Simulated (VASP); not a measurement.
# In2SbAs: single point with PBE

In2SbAs:

```xyz
4
Lattice="4.5395 0.0000 0.0000 0.0000 4.5395 0.0000 0.0000 0.0000 6.4052" Properties=species:S:1:pos:R:3 pbc="T T T"
As    0.0000    0.0000    0.0000
In    0.0000    2.2698    4.9097
In    2.2698    0.0000    1.4954
Sb    2.2698    2.2698    3.2026
```

```
Program                : VASP 6.6.1
Task                   : single point
Functional             : PBE
Potentials or basis    : VASP PAW PBE potentials, release 64 (As, In_d, Sb)
Cutoff                 : 520 eV
k mesh                 : 6 × 6 × 4
Occupations            : fermi-dirac, width 0.02 eV
Spin                   : no spin polarisation
Dipole correction      : no
Further INCAR settings : ALGO = Normal; EDIFF = 1e-07; NBANDS = 26
```

```
Pressure               : 0.0 GPa
Largest force          : 0.007 eV/Å
Band gap on the k mesh : zero (filled and empty bands touch)
```

Forces in eV/Å, atoms in the order of the input:
```
As   0.000  0.000  0.000
In   0.000  0.000 -0.007
In   0.000  0.000  0.007
Sb   0.000  0.000  0.000
```

Levels at points of the mesh, in eV from the Fermi level:
```csv
k point,band 16,band 17,band 18,band 19,band 20,band 21
"(0.00, 0.00, 0.00)",-0.74,-0.06,0.00,0.00,1.57,1.61
"(0.50, 0.00, 0.00)",-2.51,-1.35,-0.66,1.69,2.45,4.21
"(0.50, 0.50, 0.00)",-2.11,-2.11,-1.99,1.37,1.61,1.61
"(0.00, 0.00, 0.50)",-1.67,-1.00,-1.00,1.61,1.87,2.27
"(0.50, 0.00, 0.50)",-0.96,-0.94,-0.59,0.19,0.88,4.00
"(0.50, 0.50, 0.50)",-2.67,-2.57,-2.56,3.45,3.45,3.92
```

It took 2.8 min on 1 thread of Intel Xeon 8259CL, with other jobs on the host, peak memory 0.3 GiB.

Caveat: semilocal functionals underestimate gaps, so a narrow gap can read as zero; spin-orbit coupling is left out, which moves the levels of the heavy elements.
